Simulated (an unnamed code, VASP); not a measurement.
**HfTeSe in VASP and in the unnamed code**

```
CELL_PARAMETERS angstrom
3.79511 0.00000 0.00000
-1.89756 3.28666 0.00000
0.00000 0.00000 31.62215
ATOMIC_POSITIONS crystal
Hf 0.33333 0.66667 0.28846
Se 0.66667 0.33333 0.33772
Te 0.66667 0.33333 0.22765
```

Alike in both runs: task single point; functional PBEsol; k mesh 6 × 6 × 1; no spin polarisation.

|  | VASP | unnamed code |
| --- | --- | --- |
| version | VASP 6.6.1 | unnamed code |
| potentials or method | VASP PAW PBE potentials, release 64 (Hf_pv, Se, Te) | plane waves, PAW |
| plane-wave cutoff (eV) | 400 | 420 |
| occupations | gaussian, width 0.01 eV | fixed |
| valence electrons in the cell | 22 | 58 |

|  | VASP | unnamed code | unnamed code less VASP |
| --- | --- | --- | --- |
| gap on the k mesh at the Fermi level (eV) | 0.31 | 0.31 | -0.002 |

VASP's potentials were made for PBE, not for PBEsol. VASP's potentials hold 22 valence electrons a cell and the unnamed code's 58, so a difference there can come from the potentials and not from the codes.

Neither program's run includes spin-orbit coupling.

Time and hardware:

|  | VASP | unnamed code |
| --- | --- | --- |
| wall time | not given | 111 s |
| run on | 1 core | 2 threads |
| processor | Intel Xeon 8259CL | AMD EPYC 7R13 (Zen 3) |
| launch command | `mpirun -np 1 vasp_std > vasp.out` | `dft run input.yaml --threads 2 --pin off --max-ram 20275MiB --backend cpu --events-out ev --progress --plain --runs-dir out` |

Each time is that of a single run on a host shared with other jobs, which can slow it. A time includes anything else that the run computed. The unnamed code was a development build. These times show the scale of the cost.
